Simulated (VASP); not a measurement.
Ag: single point with PBE

Ag, a slab with vacuum:

```xyz
1
Lattice="5.6492 0.0000 0.0000 0.2941 5.6415 0.0000 0.0000 0.0000 23.6692" Properties=species:S:1:pos:R:3 pbc="T T T"
Ag    2.9939    2.8418   12.2025
```

```yaml
Program: VASP 6.6.1
Task: single point
Functional: PBE
Potentials_or_basis: VASP PAW PBE potentials, release 64 (Ag)
Cutoff: 400 eV
k_mesh: 5 × 5 × 1
Occupations: gaussian, width 0.1 eV
Spin: collinear spin
Starting_moments: "[1.0] μB"
Dipole_correction: yes
Further_INCAR_settings: ALGO = Normal; EDIFF = 1e-06; NBANDS = 16; NELMDL = -8
```

```yaml
Net_moment: 0.99 μB per cell
Site_moments: Ag +0.34 μB
Valence_electrons_inside_the_program's_atomic_spheres: Ag 9.70
```

Levels at points of the mesh, in eV from the Fermi level:
Spin up:
| k point | band 2 | band 3 | band 4 | band 5 | band 6 | band 7 | band 8 | band 9 | band 10 | band 11 |
| --- | --- | --- | --- | --- | --- | --- | --- | --- | --- | --- |
| (0.00, 0.00, 0.00) | -3.14 | -3.13 | -3.13 | -3.13 | -0.65 | 2.93 | 4.17 | 4.59 | 4.61 | 4.68 |
Spin down:
```csv
k point,band 2,band 3,band 4,band 5,band 6,band 7,band 8,band 9
"(0.00, 0.00, 0.00)",-2.93,-2.93,-2.93,-2.92,0.08,3.60,4.44,4.86
```

Wall time 4.4 min on 1 thread of Intel(R) Xeon(R) Processor (Emerald Rapids) (shared host), peak memory 0.76 GiB.
